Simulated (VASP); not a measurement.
Here is a VASP 6.6.1 calculation.

Contents of INCAR:

```
PREC = Accurate ; ENCUT = 600
EDIFF = 1E-7 ; ISMEAR = 0
SIGMA = 0.1 ; LREAL = F
LASPH = T ; NELM = 100
ALGO = Normal ; ISIF = 3
LWAVE = F ; LCHARG = F
GGA = PE ; IVDW = 12
IBRION = 2 ; NSW = 80
EDIFFG = -0.05 ; PSTRESS = 59.0
```

KPOINTS

```
Automatic mesh
0
Gamma
  4 4 4
```

POSCAR

```
CO2
1.0
    5.1542546098      0.0000000000      0.0000000000
    0.0000000000      5.1542546098      0.0000000000
    0.0000000000      0.0000000000      5.1542546098
C O
4 8
Direct
    0.0000000000      0.0000000000      0.0000000000
    0.5000000000      0.0000000000      0.5000000000
    0.5000000000      0.5000000000      0.0000000000
    0.0000000000      0.5000000000      0.5000000000
    0.1304650962      0.1304650962      0.1304650962
    0.3695349038      0.8695349038      0.6304650962
    0.6304650962      0.3695349038      0.8695349038
    0.8695349038      0.6304650962      0.3695349038
    0.8695349038      0.8695349038      0.8695349038
    0.6304650962      0.1304650962      0.3695349038
    0.3695349038      0.6304650962      0.1304650962
    0.1304650962      0.3695349038      0.6304650962
```

Potentials or basis: VASP PAW PBE potentials, release 64 (C, O).

The run is started by

```sh
$ cat potpaw_PBE.64/C/POTCAR potpaw_PBE.64/O/POTCAR > POTCAR
$ mpirun -np 1 vasp_std > vasp.out
```

Task: Estimate the dispersion energy per atom.

Result: -0.094 eV.

Task: What does it give for the relaxed cell?

Result: a = 5.159 Å, b = 5.159 Å, c = 5.159 Å, α = 90.00°, β = 90.00°, γ = 90.00°.

Final structure:
```yaml
crystal:
  lattice:
    - [5.15852, 0.00000, 0.00000]
    - [0.00000, 5.15852, 0.00000]
    - [0.00000, 0.00000, 5.15852]
  atoms:
    - { symbol: C, position: [0.00000, 0.00000, 0.00000] }
    - { symbol: C, position: [0.50000, 0.00000, 0.50000] }
    - { symbol: C, position: [0.50000, 0.50000, 0.00000] }
    - { symbol: C, position: [0.00000, 0.50000, 0.50000] }
    - { symbol: O, position: [0.13099, 0.13099, 0.13099] }
    - { symbol: O, position: [0.36901, 0.86901, 0.63099] }
    - { symbol: O, position: [0.63099, 0.36901, 0.86901] }
    - { symbol: O, position: [0.86901, 0.63099, 0.36901] }
    - { symbol: O, position: [0.86901, 0.86901, 0.86901] }
    - { symbol: O, position: [0.63099, 0.13099, 0.36901] }
    - { symbol: O, position: [0.36901, 0.63099, 0.13099] }
    - { symbol: O, position: [0.13099, 0.36901, 0.63099] }
```

Caveat: the cell is relaxed towards a set pressure, so the run minimises the enthalpy, not the energy.

The PBE+D3(BJ) cell relaxation behind this (12 atoms in its input) took 2.6 min of wall time on one MPI rank of virtual AMD Turin. The host was shared with other jobs, which can slow a run.
